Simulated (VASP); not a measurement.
# Na (P-6m2) in VASP: single point with PBEsol

Aim: the single point of Na with PBEsol.

Everything below comes from runs of VASP 6.6.1. Logs are shortened: lines on timing, memory, paths and dates and some standing lists are left out, and cuts for length are marked.

### 1 The cell of the first run

The structure is hexagonal, space group P-6m2 (No. 187). The conventional cell has a = 3.739 Å, b = 3.739 Å, c = 30.021 Å, α = 90.00°, β = 90.00°, γ = 120.00°. Na (site symmetry 3m) has 12 Na at 3.70 to 3.74 Å within 4.9 Å. Na (site symmetry 3m) has 12 Na at 3.70 to 3.74 Å within 4.9 Å. Na (site symmetry 3m) has 12 Na at 3.70 to 3.74 Å within 4.9 Å. Within 4.9 Å of Na (site symmetry 3m) lie 12 Na at 3.70 to 3.74 Å. Within 4.9 Å of Na (site symmetry -6m2) lie 12 Na at 3.70 to 3.74 Å. Na (site symmetry -6m2) has 12 Na at 3.70 to 3.74 Å within 4.9 Å.

### 2 Single point, PBEsol

Contents of INCAR:

```
SYSTEM = Na
  ALGO = Fast
  EDIFF = 1E-6
  ENCUT = 520
  GGA = PS
  ISIF = 2
  ISMEAR = 0
  LASPH = .True.
  LCHARG = .False.
  LREAL = .False.
  LWAVE = .False.
  NBANDS = 46
  NELM = 60
  PREC = Accurate
  SIGMA = 0.1
```

Contents of KPOINTS:

```
k-points
0
Gamma
  12 12 2
  0 0 0
```

Contents of POSCAR:

```
Na
1.0
    3.7390786723      0.0000000000      0.0000000000
   -1.8695393362      3.2381371169      0.0000000000
    0.0000000000      0.0000000000     30.0205712721
Na
10
Direct
    0.0000000000      0.0000000000      0.0000008258
    0.3333333333      0.6666666667      0.0999962862
    0.6666666667      0.3333333333      0.1999995209
    0.3333333333      0.6666666667      0.3000015743
    0.6666666667      0.3333333333      0.4000000000
    0.3333333333      0.6666666667      0.4999984257
    0.6666666667      0.3333333333      0.6000004791
    0.3333333333      0.6666666667      0.7000037138
    0.0000000000      0.0000000000      0.7999991742
    0.6666666667      0.3333333333      0.9000000000
```

Potentials or basis: VASP PAW PBE potentials, release 64 (Na_pv).

Launch:

```bash
cat potpaw_PBE.64/Na_pv/POTCAR > POTCAR
mpirun -np 1 vasp_std > vasp.out
```

OUTCAR:

```text
SYSTEM = Na
   EDIFF = 1E-6
   ENCUT = 520
   GGA = PS
   ISIF = 2
   ISMEAR = 0
   LASPH = .True.
   LREAL = .False.
   NELM = 60
   PREC = Accurate

 ion  position               nearest neighbor table
   1  0.000  0.000  0.000-
   2  0.333  0.667  0.100-
   3  0.667  0.333  0.200-
   4  0.333  0.667  0.300-
   5  0.667  0.333  0.400-
   6  0.333  0.667  0.500-
   7  0.667  0.333  0.600-
   8  0.333  0.667  0.700-
   9  0.000  0.000  0.800-
  10  0.667  0.333  0.900-

  LATTYP: Found a hexagonal cell.
 ALAT       =     3.7390786723
 C/A-ratio  =     8.0288685805

  Lattice vectors:

 A1 = (   3.7390786723,   0.0000000000,   0.0000000000)
 A2 = (  -1.8695393362,   3.2381371169,   0.0000000000)
 A3 = (   0.0000000000,   0.0000000000,  30.0205712721)

Analysis of symmetry for initial positions (statically):
=====================================================================
 Subroutine PRICEL returns:
 Original cell was already a primitive cell.

 Routine SETGRP: Setting up the symmetry group for a
 hexagonal supercell.

 Subroutine GETGRP returns: Found 12 space group operations
 (whereof  6 operations were pure point group operations)
 out of a pool of 24 trial point group operations.

The static configuration has the point symmetry C_3v.
 The point group associated with its full space group is D_3h.

Analysis of symmetry for dynamics (positions and initial velocities):
=====================================================================
 Subroutine PRICEL returns:
 Original cell was already a primitive cell.

 Routine SETGRP: Setting up the symmetry group for a
 hexagonal supercell.

 Subroutine GETGRP returns: Found 12 space group operations
 (whereof  6 operations were pure point group operations)
 out of a pool of 24 trial point group operations.

The dynamic configuration has the point symmetry C_3v.
 The point group associated with its full space group is D_3h.

 Subroutine INISYM returns: Found 12 space group operations
 (whereof  6 operations are pure point group operations),
 and found     1 'primitive' translations

----------------------------------------------------------------------------------------

[... 114 lines left out ...]
   ISIF   =      2    stress and relaxation
   ISYM   =      2    0-nonsym 1-usesym 2-fastsym
   POTIM  = 0.5000    time-step for ionic-motion
   TEBEG  =    0.0;   TEEND  =   0.0 temperature during run
   PSTRESS=    0.0 pullay stress
   NELECT =      70.0000    total number of electrons
   NUPDOWN=      -1.0000    fix difference up-down
   EMIN   =  10.00;   EMAX   =-10.00  energy-range for DOS
   EFERMI =   0.00;   METHOD = LEGACY
   ISMEAR =     0;   SIGMA  =   0.10  broadening in eV -4-tet -1-fermi 0-gaus
   EFERMI_NEDOS =   21; number of points for ismear=-14 and -15
   IALGO  =     68    algorithm
   IMIX   =      4    mixing-type and parameters
     AMIX     =   0.40;   BMIX     =  1.00
     AMIX_MAG =   1.60;   BMIX_MAG =  1.00
  volume/ion in A,a.u.               =      36.35       245.29
  Fermi-wavevector in a.u.,A,eV,Ry     =   0.945398  1.786543 12.160574  0.893777
  Thomas-Fermi vector in A             =   2.073295
   LORBIT       =      0    0 simple, 1 ext, 2 COOP (PROOUT), +10 PAW based schemes
   GGA     = PS    functional components
   LHFCALC =     F    Hartree Fock is set to
   AEXX    =    0.0000 exact exchange contribution
   IVDW    =     0    specifies the selected vdW correction
   LEPSILON=     F    determine dielectric tensor
   LRPA    =     F    only Hartree local field effects (RPA)
 non-spin polarized calculation
 RMM-DIIS sequential band-by-band and
 Gauss-broadening in eV      SIGMA  =   0.10
  energy-cutoff  :      520.00
  volume of cell :      363.48
 maximum number of plane-waves:      9832
 NGX is ok and might be reduce to    28

 number of electron      69.9999997 magnetization

 Free energy of the ion-electron system (eV)
  ---------------------------------------------------
  ext. energy  EPLUGINS =         0.00000000
  ---------------------------------------------------
  free energy    TOTEN  =       -14.02015854 eV

  energy without entropy =      -13.99913136  energy(sigma->0) =      -14.00964495

 E-fermi :   0.3659     XC(G=0):  -6.5528

 val. band max:        0.3007540727   @ k =   0.4167   0.0833   0.0000
 cond. band min:       0.3839232541   @ k =   0.2500   0.0833   0.5000
 fundamental gap:      0.0831691814
 Fermi energy:         0.3659498609

 k-point     1 :       0.0000    0.0000    0.0000
  band No.  band energies     occupation
      1     -24.4433      2.00000
      2     -24.4395      2.00000
      3     -24.4393      2.00000
      4     -24.4296      2.00000
      5     -24.4295      2.00000
      6     -24.4173      2.00000
[... 1165 lines left out ...]
     45       3.9304      0.00000
     46       3.9810      0.00000

 [... further k-points ...]

------------------------ aborting loop because EDIFF is reached ----------------------------------------

  FORCE on cell =-STRESS in cart. coord.  units (eV):
  Direction    XX          YY          ZZ          XY          YZ          ZX
  --------------------------------------------------------------------------------------
  -------------------------------------------------------------------------------------
  Total       -0.1034122     -0.1034122     -0.0909421      0.0000000      0.0000000      0.0000000
  in kB       -0.4558306     -0.4558306     -0.4008637      0.0000000      0.0000000      0.0000000
  external PRESSURE =      -0.4375083 kB  Pullay stress =       0.0000000 kB

 VOLUME and BASIS-vectors are now :
 -----------------------------------------------------------------------------
  energy-cutoff  :      520.00
  volume of cell :      363.48
      direct lattice vectors                 reciprocal lattice vectors
     3.739078672  0.000000000  0.000000000     0.267445563  0.154409768  0.000000000
    -1.869539336  3.238137117  0.000000000     0.000000000  0.308819535  0.000000000
     0.000000000  0.000000000 30.020571272     0.000000000  0.000000000  0.033310492

 POSITION                                       TOTAL-FORCE (eV/Angst)
 -----------------------------------------------------------------------------------
      0.00000      0.00000      0.00002        -0.000000      0.000000     -0.000052
     -0.00000      2.15876      3.00195         0.000000     -0.000000      0.000057
      1.86954      1.07938      6.00410        -0.000000     -0.000000      0.000176
     -0.00000      2.15876      9.00622        -0.000000      0.000000      0.000417
      1.86954      1.07938     12.00823        -0.000000     -0.000000     -0.000000
     -0.00000      2.15876     15.01024        -0.000000      0.000000     -0.000417
      1.86954      1.07938     18.01236         0.000000     -0.000000     -0.000176
     -0.00000      2.15876     21.01451         0.000000      0.000000     -0.000057
      0.00000      0.00000     24.01643        -0.000000     -0.000000      0.000052
      1.86954      1.07938     27.01851         0.000000     -0.000000     -0.000000
 -----------------------------------------------------------------------------------
    total drift:                               -0.000000      0.000000      0.000037

  FREE ENERGIE OF THE ION-ELECTRON SYSTEM (eV)
  ---------------------------------------------------
  free  energy   TOTEN  =       -14.0201585357 eV

  energy  without entropy=      -13.9991313623  energy(sigma->0) =      -14.00964495
```

Run time: 8.3 min. Hardware: 1 thread of Intel Xeon 6975P-C (Granite Rapids), shared host; peak memory 0.67 GiB.

What came out:

```yaml
Free_energy: -14.0202 eV
Pressure: 0.0 GPa
Band_gap_on_the_k_mesh: zero (bands 35 and 36 overlap by 3.77 eV)
```

Caveat: the PAW data sets were made with another functional, which shifts forces and pressure a little.

The gap in the log of VASP goes by the Fermi energy; the results here count the filled bands.